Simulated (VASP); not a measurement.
# Os in VASP: further runs, part 2 of 2

VASP 6.6.1. The steps go on from the part before.

## (3) Single point, PBEsol (equal xy, yz and zx shear strains of -2 %)

Contents of INCAR:

```
PREC = Accurate
ENCUT = 520
EDIFF = 1E-6
ISMEAR = -1
SIGMA = 0.03
LREAL = F
LASPH = T
NELM = 60
ALGO = Normal
ISIF = 2
LWAVE = F
LCHARG = F
GGA = PS
NBANDS = 10
```

Contents of KPOINTS:

```
regular mesh
0
Gamma
  14 14 14
```

Contents of POSCAR:

```
Os
1.0
   -0.0389000000      1.9255500000      1.9255500000
    1.9255500000     -0.0389000000      1.9255500000
    1.9255500000      1.9255500000     -0.0389000000
Os
1
Direct
    0.0000000000      0.0000000000      0.0000000000
```

Potentials or basis: VASP PAW PBE potentials, release 64 (Os).

The run is started by

```console
cat potpaw_PBE.64/Os/POTCAR > POTCAR
mpirun -np 1 vasp_std > vasp.out
```

OUTCAR:

```text
PREC = Accurate
   ENCUT = 520
   EDIFF = 1E-6
   ISMEAR = -1
   LREAL = F
   LASPH = T
   NELM = 60
   ISIF = 2
   GGA = PS

 ion  position               nearest neighbor table
   1  0.000  0.000  0.000-

  LATTYP: Found a trigonal (rhomboedric) cell.
 ALAT       =     2.7234167538
 COS(alpha) =     0.4797000918

  Lattice vectors:

 A1 = (  -0.0389000000,   1.9255500000,   1.9255500000)
 A2 = (   1.9255500000,  -0.0389000000,   1.9255500000)
 A3 = (   1.9255500000,   1.9255500000,  -0.0389000000)

Analysis of symmetry for initial positions (statically):
=====================================================================
 Subroutine PRICEL returns:
 Original cell was already a primitive cell.

 Routine SETGRP: Setting up the symmetry group for a
 trigonal (rhombohedral) supercell.

 Subroutine GETGRP returns: Found 12 space group operations
 (whereof 12 operations were pure point group operations)
 out of a pool of 12 trial point group operations.

The static configuration has the point symmetry D_3d.

Analysis of symmetry for dynamics (positions and initial velocities):
=====================================================================
 Subroutine PRICEL returns:
 Original cell was already a primitive cell.

 Routine SETGRP: Setting up the symmetry group for a
 trigonal (rhombohedral) supercell.

 Subroutine GETGRP returns: Found 12 space group operations
 (whereof 12 operations were pure point group operations)
 out of a pool of 12 trial point group operations.

The dynamic configuration has the point symmetry D_3d.

 Subroutine INISYM returns: Found 12 space group operations
 (whereof 12 operations are pure point group operations),
 and found     1 'primitive' translations

----------------------------------------------------------------------------------------

                                     Primitive cell
[... 111 lines left out ...]
  Fermi-wavevector in a.u.,A,eV,Ry     =   1.336244  2.525134 24.293839  1.785547
  Thomas-Fermi vector in A             =   2.464885
   LORBIT       =      0    0 simple, 1 ext, 2 COOP (PROOUT), +10 PAW based schemes
   GGA     = PS    functional components
   LHFCALC =     F    Hartree Fock is set to
   AEXX    =    0.0000 exact exchange contribution
   IVDW    =     0    specifies the selected vdW correction
   LEPSILON=     F    determine dielectric tensor
   LRPA    =     F    only Hartree local field effects (RPA)
 non-spin polarized calculation
  energy-cutoff  :      520.00
  volume of cell :       14.71
 maximum number of plane-waves:       407
   NGX = 11   NGY = 11   NGZ = 11

 number of electron       8.0000000 magnetization

 Free energy of the ion-electron system (eV)
  ---------------------------------------------------
  ext. energy  EPLUGINS =         0.00000000
  ---------------------------------------------------
  free energy    TOTEN  =       -12.03146914 eV

  energy without entropy =      -12.02789823  energy(sigma->0) =      -12.02968369

 E-fermi :   8.4061     XC(G=0): -13.8659

 val. band max:        8.4010312685   @ k =   0.2857   0.0714   0.0000
 cond. band min:       8.4101921447   @ k =   0.5000   0.2857   0.2143
 fundamental gap:      0.0091608762
 Fermi energy:         8.4060696728

 k-point     1 :       0.0000    0.0000    0.0000
  band No.  band energies     occupation
      1      -1.9801      2.00000
      2       5.4604      2.00000
      3       5.4604      2.00000
      4       5.9830      2.00000
      5       8.4948      0.09874
      6       8.4948      0.09874
      7      22.7316      0.00000
      8      27.9438      0.00000
      9      27.9438      0.00000
     10      28.8859      0.00000
[... 287 lines left out ...]
 k-point    24 :       0.2857    0.1429   -0.0000
  band No.  band energies     occupation
      1       0.7525      2.00000
      2       4.1681      2.00000
      3       5.8758      2.00000
      4       6.9517      2.00000
      5       8.1075      1.99990
      6       9.5087      0.00000
      7      23.5276      0.00000
      8      26.5654      0.00000
      9      28.9361      0.00000
     10      29.6588      0.00000

 [... further k-points ...]

------------------------ aborting loop because EDIFF is reached ----------------------------------------

  FORCE on cell =-STRESS in cart. coord.  units (eV):
  Direction    XX          YY          ZZ          XY          YZ          ZX
  --------------------------------------------------------------------------------------
  -------------------------------------------------------------------------------------
  Total       -1.7909418     -1.7909418     -1.7909418      0.4478324      0.4478324      0.4478324
  in kB     -195.0448146   -195.0448146   -195.0448146     48.7717632     48.7717632     48.7717632
  external PRESSURE =    -195.0448146 kB  Pullay stress =       0.0000000 kB

 VOLUME and BASIS-vectors are now :
 -----------------------------------------------------------------------------
  energy-cutoff  :      520.00
  volume of cell :       14.71
      direct lattice vectors                 reciprocal lattice vectors
    -0.038900000  1.925550000  1.925550000    -0.251926982  0.257121352  0.257121352
     1.925550000 -0.038900000  1.925550000     0.257121352 -0.251926982  0.257121352
     1.925550000  1.925550000 -0.038900000     0.257121352  0.257121352 -0.251926982

 POSITION                                       TOTAL-FORCE (eV/Angst)
 -----------------------------------------------------------------------------------
      0.00000      0.00000      0.00000         0.000000     -0.000000     -0.000000
 -----------------------------------------------------------------------------------
    total drift:                                0.000000     -0.000000     -0.000000

  FREE ENERGIE OF THE ION-ELECTRON SYSTEM (eV)
  ---------------------------------------------------
  free  energy   TOTEN  =       -12.0314691378 eV

  energy  without entropy=      -12.0278982343  energy(sigma->0) =      -12.02968369
```

OSZICAR:

```text
N       E                     dE             d eps       ncg     rms          rms(c)
DAV:   1     0.347426380762E+02    0.34743E+02   -0.41976E+03  5912   0.741E+02
DAV:   2    -0.117460538952E+02   -0.46489E+02   -0.43189E+02  5942   0.198E+02
DAV:   3    -0.128271009078E+02   -0.10810E+01   -0.10749E+01  6722   0.281E+01
DAV:   4    -0.128300722927E+02   -0.29714E-02   -0.29708E-02  6222   0.163E+00
DAV:   5    -0.128300827121E+02   -0.10419E-04   -0.10419E-04  6468   0.894E-02    0.153E+01
DAV:   6    -0.121983765843E+02    0.63171E+00   -0.77680E-01  6812   0.694E+00    0.644E+00
DAV:   7    -0.120363032013E+02    0.16207E+00   -0.46420E-01  7156   0.510E+00    0.362E-01
DAV:   8    -0.120331481475E+02    0.31551E-02   -0.20109E-03  6016   0.364E-01    0.251E-01
DAV:   9    -0.120314707048E+02    0.16774E-02   -0.78850E-04  6348   0.301E-01    0.281E-02
DAV:  10    -0.120314720575E+02   -0.13527E-05   -0.95889E-06  6262   0.231E-02    0.101E-02
DAV:  11    -0.120314691929E+02    0.28646E-05   -0.77236E-07  3652   0.129E-02    0.163E-03
DAV:  12    -0.120314691378E+02    0.55118E-07   -0.19208E-08  3002   0.125E-03
   1 F= -.12031469E+02 E0= -.12029684E+02  d E =-.357090E-02
```

stdout:

```text
POSCAR found type information on POSCAR Os
 POSCAR found :  1 types and       1 ions
 scaLAPACK will be used
 -----------------------------------------------------------------------------
|                                                                             |
|                                                                             |
|     You enforced a specific xc type in the INCAR file but a different       |
|     I HOPE YOU KNOW WHAT YOU ARE DOING!                                     |
|                                                                             |
 -----------------------------------------------------------------------------

 LDA part: xc-table for (Slater+PW92), standard interpolation
 POSCAR, INCAR and KPOINTS ok, starting setup
 FFT: planning ... GRIDC
 FFT: planning ... GRID_SOFT
 FFT: planning ... GRID
 WAVECAR not read
 entering main loop
```

Wall time 42 s (1 thread of Intel Xeon Platinum 8175M at 2.50GHz (Skylake/Cascade Lake), shared host); peak memory 0.16 GiB.

What came out:

```
Free energy            : -12.0315 eV
Pressure               : -19.5 GPa
Band gap on the k mesh : zero (bands 4 and 5 overlap by 3.43 eV)
```

Stress tensor (GPa, compression positive):
```
-19.50   4.88   4.88
  4.88 -19.50   4.88
  4.88   4.88 -19.50
```

Caveat: the cell differs from its parent crystal (equal xy, yz and zx shear strains of -2 %); the cell stands under tension; the PAW data sets were made with another functional, which shifts forces and pressure a little; spin-orbit coupling is left out, which moves the levels of the heavy elements.
